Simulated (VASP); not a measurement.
## TiC: elastic constants with PBE

Crystal: TiC.

```
CELL_PARAMETERS angstrom
0.00000 2.11277 2.11277
2.11277 0.00000 2.11277
2.11277 2.11277 0.00000
ATOMIC_POSITIONS crystal
Ti 0.00000 0.00000 0.00000
C 0.50000 0.50000 0.50000
```

```
Program                   : VASP 6.6.1
Task                      : elastic constants
Functional                : PBE
Potentials or basis       : VASP PAW PBE potentials, release 64 (Ti_sv, C)
Cutoff                    : 600 eV
k mesh                    : 18 × 18 × 18
Occupations               : fermi-dirac, width 0.15 eV
Spin                      : no spin polarisation
Dipole correction         : no
Ions in elastic constants : relaxed
Further INCAR settings    : ALGO = Normal; EDIFF = 1e-08; IBRION = 6; POTIM = 0.015; NSW = 1; ISIF = 3
```

```
Elastic constants C11, C12, C44 : 695, 152, 183 GPa
Voigt bulk modulus              : 333 GPa
Highest phonon frequency at Γ   : 589 cm⁻¹
```

Phonon frequencies in cm⁻¹ (negative: imaginary):
```csv
q point,frequencies
"(0.000, 0.000, 0.000)",0 0 0 589 589 589
```

Elastic tensor in Voigt notation (GPa, in the Cartesian axes of the cell as first typed):
```
695 152 152   0   0   0
152 695 152   0   0   0
152 152 695   0   0   0
  0   0   0 183   0   0
  0   0   0   0 183   0
  0   0   0   0   0 183
```

Clamped-ion elastic tensor (GPa):
```
695 152 152   0   0   0
152 695 152   0   0   0
152 152 695   0   0   0
  0   0   0 183   0   0
  0   0   0   0 183   0
  0   0   0   0   0 183
```

Wall time 33 min on 1 thread of Intel(R) Xeon(R) Platinum 8259CL CPU @ 2.50GHz (Skylake/Cascade Lake) (shared host), peak memory 0.84 GiB.

On the elastic constants: the cell is under a pressure of 22.0 GPa, the mean of the first three numbers on the first "in kB" line of OUTCAR. By convention, VASP's IBRION = 6 tables give the curvature of the energy in logarithmic strain, while the moduli and stability follow from the slopes of stress against strain. In a stressed cell the two differ by the pressure in the nine constants of the upper-left block (C11, C12, …, C33). So 22.0 GPa was added to those nine, and the others, such as C44, are unchanged. That makes C11 695 GPa in place of 673, and the Voigt bulk modulus 333 GPa in place of 311.

Caveat: the cell is under stress, which shifts elastic constants.
